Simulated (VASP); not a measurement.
Write the native input for VASP 6.6.1 that does the following.

```yaml
Task: electric field gradients
Functional: LDA
Potentials_or_basis: VASP PAW LDA potentials, release 64 (Zn, O)
Cutoff: 520 eV
k_mesh: 8 × 8 × 5
Occupations: fermi-dirac, width 0.01 eV
Spin: no spin polarisation
Dipole_correction: no
Further_INCAR_settings: ALGO = Normal; EDIFF = 1e-08; NBANDS = 26
```

The structure of ZnO lies in POSCAR:

```
ZnO
1.0
    3.2493987239      0.0162469936      0.0162469936
   -1.6106290527      2.8059383451      0.0059468124
    0.0260190000      0.0260190000      5.2038000000
Zn O
2 2
Direct
    0.3333333333      0.6666666667      0.0000000000
    0.6666666667      0.3333333333      0.5000000000
    0.3333333333      0.6666666667      0.3821000000
    0.6666666667      0.3333333333      0.8821000000
```

This cell differs from its parent crystal: equal xy, yz and zx shear strains of +1 %.

The input as run:

INCAR

```
SYSTEM = ZnO
PREC = Accurate
ENCUT = 520
EDIFF = 1E-8
ISMEAR = -1
SIGMA = 0.01
LREAL = .FALSE.
LASPH = .TRUE.
NELM = 120
ALGO = Normal
ISIF = 2
LWAVE = .FALSE.
LCHARG = .FALSE.
GGA = CA
LEFG = .TRUE.
NBANDS = 26
GGA_COMPAT = .FALSE.
```

KPOINTS

```
Automatic mesh
0
G
  8 8 5
  0 0 0
```

Potentials or basis: VASP PAW LDA potentials, release 64 (Zn, O).

Command:

```console
$ cat potpaw_LDA.64/Zn/POTCAR potpaw_LDA.64/O/POTCAR > POTCAR
$ mpirun -np 1 vasp_std > vasp.out
```

It gave:

The pressure is -6.0 GPa. The largest force is 0.122 eV/Å, the band gap on the k mesh is 0.73 eV and the largest electric field gradient by atom is Zn -8.6, +8.2; O -4.2, -3.9 V/Å².

Caveat: the cell differs from its parent crystal (equal xy, yz and zx shear strains of +1 %); the cell stands under tension; semilocal functionals underestimate gaps, and a narrow one can read as zero; without QUAD_EFG the Cq values of the log hold for a quadrupole moment of 1 mb, not for the nuclei.

Wall time 100 s on 1 thread of Oxide Virtual Turin-like Processor, on a shared host, peak memory 0.23 GiB.
